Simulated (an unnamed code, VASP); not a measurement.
Fe: VASP beside the unnamed code

Contents of INCAR:

```
SYSTEM = Fe
ALGO = Normal
EDIFF = 1E-6
ENCUT = 600
GGA = CA
GGA_COMPAT = .False.
ISIF = 2
ISMEAR = -1
LASPH = .True.
LCHARG = .False.
LREAL = .False.
LWAVE = .False.
NBANDS = 23
NELM = 120
PREC = Accurate
SIGMA = 0.1
```

KPOINTS

```
k-points
0
Gamma
  13 13 13
  0 0 0
```

Contents of POSCAR:

```
Fe
1.0
    0.0000000000      2.3780883197      2.3780883197
    2.3780883197      0.0000000000      2.3780883197
    2.3780883197      2.3780883197      0.0000000000
Fe
2
Direct
    0.1250000000      0.1250000000      0.1250000000
    0.8750000000      0.8750000000      0.8750000000
```

Input for the unnamed code:

```yaml
crystal:
  lattice:
    - [0.0, 2.3780883197, 2.3780883197]
    - [2.3780883197, 0.0, 2.3780883197]
    - [2.3780883197, 2.3780883197, 0.0]
  atoms:
    - { symbol: Fe, position: [0.125, 0.125, 0.125] }
    - { symbol: Fe, position: [0.875, 0.875, 0.875] }
hamiltonian:
  xc: lda
  pseudopotentials:
    kind: paw
    paw:
      Fe: "pseudopotentials/Fe.paw"
basis:
  ecutwfc: 420
  fft_grid_basis: typed
kpoints:
  mp_grid: { grid: [13, 13, 13], shift: [0, 0, 0] }
magnetization:
  spin_polarized: false
scf:
  occupations: { method: fermi_dirac, width: 0.1 }
  lower_state_search: "off"
output:
  stress: true
```

Alike in both runs: task single point; functional LDA; k mesh 13 × 13 × 13; occupations fermi-dirac, width 0.1 eV; no spin polarisation.

|  | VASP | unnamed code |
| --- | --- | --- |
| version | VASP 6.6.1 | unnamed code |
| potentials or method | VASP PAW LDA potentials, release 64 (Fe_sv), cutoff 600 eV | plane waves (420 eV) with PAW, scalar-relativistic |
| valence electrons in the cell | 32 | 32 |

```csv
,VASP,unnamed code,unnamed code less VASP
pressure (GPa),-2.6,0.0,+2.58
```

LDA's correlation is that of Perdew and Zunger in VASP and of Perdew and Wang (1992) in the unnamed code.

Cost of the runs:

- unnamed code: 1.2 s of wall time on 2 threads of an Arm Neoverse V1.

Each run was timed once on a shared host, so it is rough. A time includes anything else that the run computed. The unnamed code was a development build.
